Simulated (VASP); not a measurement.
# AlNi (Pm-3m) in VASP: single point with PBE

Aim: the single point of AlNi with PBE.

Everything below comes from runs of VASP 6.6.1. Logs are shortened: lines on timing, memory, paths and dates and some standing lists are left out, and cuts for length are marked.

## (1) The cell of the first run

Symmetry: Pm-3m, No. 221, cubic system. The conventional cell has a = 2.893 Å, b = 2.893 Å, c = 2.893 Å, α = 90.00°, β = 90.00°, γ = 90.00°. Ni (site symmetry m-3m) has 8 Al at 2.51 Å and 6 Ni at 2.89 Å within 3.3 Å. Al (site symmetry m-3m) has 8 Ni at 2.51 Å and 6 Al at 2.89 Å within 3.3 Å.

## (2) Single point, PBE

INCAR

```
SYSTEM = AlNi
PREC = Accurate
ENCUT = 600
EDIFF = 1E-6
ISMEAR = 0
SIGMA = 0.1
LREAL = .FALSE.
LASPH = .TRUE.
NELM = 120
ALGO = Normal
ISIF = 2
LWAVE = .FALSE.
LCHARG = .FALSE.
GGA = PE
NBANDS = 14
GGA_COMPAT = .FALSE.
```

KPOINTS

```
regular mesh
0
G
  14 14 14
  0 0 0
```

POSCAR

```
AlNi
1.0
    2.8927730351      0.0000000000      0.0000000000
    0.0000000000      2.8927730351      0.0000000000
    0.0000000000      0.0000000000      2.8927730351
Ni Al
1 1
Direct
    0.0000000000      0.0000000000      0.0000000000
    0.5000000000      0.5000000000      0.5000000000
```

Potentials or basis: VASP PAW PBE potentials, release 64 (Ni, Al).

The run is started by

```
cat potpaw_PBE.64/Ni/POTCAR potpaw_PBE.64/Al/POTCAR > POTCAR
mpirun -np 1 vasp_std > vasp.out
```

OUTCAR:

```text
SYSTEM = AlNi
   PREC = Accurate
   ENCUT = 600
   EDIFF = 1E-6
   ISMEAR = 0
   LREAL = .FALSE.
   LASPH = .TRUE.
   NELM = 120
   ISIF = 2
   GGA = PE

 ion  position               nearest neighbor table
   1  0.000  0.000  0.000-   2 2.51   2 2.51   2 2.51   2 2.51   2 2.51   2 2.51   2 2.51   2 2.51

   2  0.500  0.500  0.500-   1 2.51   1 2.51   1 2.51   1 2.51   1 2.51   1 2.51   1 2.51   1 2.51

  LATTYP: Found a simple cubic cell.
 ALAT       =     2.8927730351

  Lattice vectors:

 A1 = (   2.8927730351,   0.0000000000,   0.0000000000)
 A2 = (   0.0000000000,   2.8927730351,   0.0000000000)
 A3 = (   0.0000000000,   0.0000000000,   2.8927730351)

Analysis of symmetry for initial positions (statically):
=====================================================================
 Subroutine PRICEL returns:
 Original cell was already a primitive cell.

 Routine SETGRP: Setting up the symmetry group for a
 simple cubic supercell.

 Subroutine GETGRP returns: Found 48 space group operations
 (whereof 48 operations were pure point group operations)
 out of a pool of 48 trial point group operations.

The static configuration has the point symmetry O_h .

Analysis of symmetry for dynamics (positions and initial velocities):
=====================================================================
 Subroutine PRICEL returns:
 Original cell was already a primitive cell.

 Routine SETGRP: Setting up the symmetry group for a
 simple cubic supercell.

 Subroutine GETGRP returns: Found 48 space group operations
 (whereof 48 operations were pure point group operations)
 out of a pool of 48 trial point group operations.

The dynamic configuration has the point symmetry O_h .

 Subroutine INISYM returns: Found 48 space group operations
 (whereof 48 operations are pure point group operations),
 and found     1 'primitive' translations

----------------------------------------------------------------------------------------

                                     Primitive cell

  volume of cell :      24.2071

  direct lattice vectors                    reciprocal lattice vectors
     2.892773035  0.000000000  0.000000000     0.345689063  0.000000000  0.000000000
     0.000000000  2.892773035  0.000000000     0.000000000  0.345689063  0.000000000
     0.000000000  0.000000000  2.892773035     0.000000000  0.000000000  0.345689063

  length of vectors
     2.892773035  2.892773035  2.892773035     0.345689063  0.345689063  0.345689063

  position of ions in fractional coordinates (direct lattice)
     0.000000000  0.000000000  0.000000000
     0.500000000  0.500000000  0.500000000

  ion indices of the primitive-cell ions
   primitive index   ion index
[... 82 lines left out ...]
   POTIM  = 0.5000    time-step for ionic-motion
   TEBEG  =    0.0;   TEEND  =   0.0 temperature during run
   PSTRESS=    0.0 pullay stress
   NELECT =      13.0000    total number of electrons
   NUPDOWN=      -1.0000    fix difference up-down
   EMIN   =  10.00;   EMAX   =-10.00  energy-range for DOS
   EFERMI =   0.00;   METHOD = LEGACY
   ISMEAR =     0;   SIGMA  =   0.10  broadening in eV -4-tet -1-fermi 0-gaus
   EFERMI_NEDOS =   21; number of points for ismear=-14 and -15
   IALGO  =     38    algorithm
   IMIX   =      4    mixing-type and parameters
     AMIX     =   0.40;   BMIX     =  1.00
     AMIX_MAG =   1.60;   BMIX_MAG =  1.00
  volume/ion in A,a.u.               =      12.10        81.68
  Fermi-wavevector in a.u.,A,eV,Ry     =   1.330684  2.514628 24.092105  1.770720
  Thomas-Fermi vector in A             =   2.459752
   LORBIT       =      0    0 simple, 1 ext, 2 COOP (PROOUT), +10 PAW based schemes
   GGA     = PE    functional components
   LHFCALC =     F    Hartree Fock is set to
   AEXX    =    0.0000 exact exchange contribution
   IVDW    =     0    specifies the selected vdW correction
   LEPSILON=     F    determine dielectric tensor
   LRPA    =     F    only Hartree local field effects (RPA)
 non-spin polarized calculation
 Gauss-broadening in eV      SIGMA  =   0.10
  energy-cutoff  :      600.00
  volume of cell :       24.21
 maximum number of plane-waves:       840
 NGX is ok and might be reduce to    24

 number of electron      13.0000013 magnetization

 Free energy of the ion-electron system (eV)
  ---------------------------------------------------
  ext. energy  EPLUGINS =         0.00000000
  ---------------------------------------------------
  free energy    TOTEN  =       -10.53936598 eV

  energy without entropy =      -10.53423382  energy(sigma->0) =      -10.53679990

 E-fermi :   9.8348     XC(G=0): -11.9896

 val. band max:        9.8242736775   @ k =   0.3571   0.1429   0.1429
 cond. band min:       9.8693172046   @ k =   0.3571   0.2857   0.0714
 fundamental gap:      0.0450435271
 Fermi energy:         9.8348280339

 k-point     1 :       0.0000    0.0000    0.0000
  band No.  band energies     occupation
      1      -1.1836      2.00000
      2       6.6978      2.00000
      3       6.6978      2.00000
      4       8.3492      2.00000
      5       8.3492      2.00000
      6       8.3492      2.00000
      7      15.3131      0.00000
      8      15.3131      0.00000
      9      15.3131      0.00000
     10      17.9504      0.00000
     11      17.9504      0.00000
     12      23.3887      0.00000
     13      30.6498      0.00000
     14      30.6498      0.00000
[... 377 lines left out ...]
      1       1.8280      2.00000
      2       5.6783      2.00000
      3       7.0644      2.00000
      4       7.5874      2.00000
      5       7.8310      2.00000
      6       8.1628      2.00000
      7       9.7561      1.73463
      8      13.5582      0.00000
      9      17.6394      0.00000
     10      18.9226      0.00000
     11      21.3113      0.00000
     12      23.5881      0.00000
     13      25.8355      0.00000
     14      27.3108      0.00000

 [... further k-points ...]
[... 5 lines left out ...]
  --------------------------------------------------------------------------------------
  -------------------------------------------------------------------------------------
  Total       -0.0002165     -0.0002165     -0.0002165     -0.0000000      0.0000000     -0.0000000
  in kB       -0.0143270     -0.0143270     -0.0143270     -0.0000000      0.0000000     -0.0000000
  external PRESSURE =      -0.0143270 kB  Pullay stress =       0.0000000 kB

 VOLUME and BASIS-vectors are now :
 -----------------------------------------------------------------------------
  energy-cutoff  :      600.00
  volume of cell :       24.21
      direct lattice vectors                 reciprocal lattice vectors
     2.892773035  0.000000000  0.000000000     0.345689063  0.000000000  0.000000000
     0.000000000  2.892773035  0.000000000     0.000000000  0.345689063  0.000000000
     0.000000000  0.000000000  2.892773035     0.000000000  0.000000000  0.345689063

 POSITION                                       TOTAL-FORCE (eV/Angst)
 -----------------------------------------------------------------------------------
      0.00000      0.00000      0.00000         0.000000      0.000000      0.000000
      1.44639      1.44639      1.44639         0.000000      0.000000      0.000000
 -----------------------------------------------------------------------------------
    total drift:                                0.000000      0.000000      0.000000

  FREE ENERGIE OF THE ION-ELECTRON SYSTEM (eV)
  ---------------------------------------------------
  free  energy   TOTEN  =       -10.5393659802 eV

  energy  without entropy=      -10.5342338190  energy(sigma->0) =      -10.53679990
```

OSZICAR:

```text
N       E                     dE             d eps       ncg     rms          rms(c)
DAV:   1     0.447334275365E+02    0.44733E+02   -0.59509E+03  3440   0.109E+03
DAV:   2    -0.997110020386E+01   -0.54705E+02   -0.49473E+02  3606   0.192E+02
DAV:   3    -0.119306521571E+02   -0.19596E+01   -0.19416E+01  4212   0.399E+01
DAV:   4    -0.119580642310E+02   -0.27412E-01   -0.27404E-01  4120   0.421E+00
DAV:   5    -0.119588831234E+02   -0.81889E-03   -0.81887E-03  4262   0.803E-01    0.118E+01
DAV:   6    -0.138759490691E+02   -0.19171E+01   -0.45859E+01  3924   0.939E+01    0.157E+01
DAV:   7    -0.105655576162E+02    0.33104E+01   -0.13595E+01  3972   0.564E+01    0.100E+00
DAV:   8    -0.105529203603E+02    0.12637E-01   -0.28683E-01  4278   0.563E+00    0.973E-01
DAV:   9    -0.105396874290E+02    0.13233E-01   -0.44584E-02  4280   0.273E+00    0.187E-01
DAV:  10    -0.105393663106E+02    0.32112E-03   -0.15757E-03  4666   0.531E-01    0.680E-02
DAV:  11    -0.105393668494E+02   -0.53887E-06   -0.43170E-05  4044   0.517E-02    0.120E-02
DAV:  12    -0.105393659802E+02    0.86921E-06   -0.23282E-06  3490   0.219E-02
   1 F= -.10539366E+02 E0= -.10536800E+02  d E =-.513216E-02
```

stdout:

```text
POSCAR found type information on POSCAR NiAl
 POSCAR found :  2 types and       2 ions
 scaLAPACK will be used
 LDA part: xc-table for (Slater+PW92), standard interpolation
 POSCAR, INCAR and KPOINTS ok, starting setup
 FFT: planning ... GRIDC
 FFT: planning ... GRID_SOFT
 FFT: planning ... GRID
 WAVECAR not read
 entering main loop
```

It took 18 s on 1 thread of Intel Xeon (Emerald Rapids), shared host; peak memory 0.17 GiB.

What came out:

```
Free energy            : -10.5394 eV
Pressure               : 0.0 GPa
Band gap on the k mesh : zero (an odd number of electrons rules out a gap without spin polarisation)
```

Levels at points of the mesh, in eV from the Fermi level:
| k point | band 5 | band 6 | band 7 | band 8 | band 9 | band 10 |
| --- | --- | --- | --- | --- | --- | --- |
| (0.00, 0.00, 0.00) | -1.49 | -1.49 | 5.48 | 5.48 | 5.48 | 8.12 |
| (0.50, 0.00, 0.00) | -2.18 | -1.40 | -0.61 | 8.29 | 9.99 | 9.99 |
| (0.50, 0.50, 0.00) | -2.01 | -2.01 | -0.97 | 1.49 | 2.44 | 12.17 |
| (0.50, 0.50, 0.50) | -0.94 | 2.05 | 2.05 | 2.05 | 3.61 | 4.42 |

The gap in the log of VASP goes by the Fermi energy; the results here count the filled bands.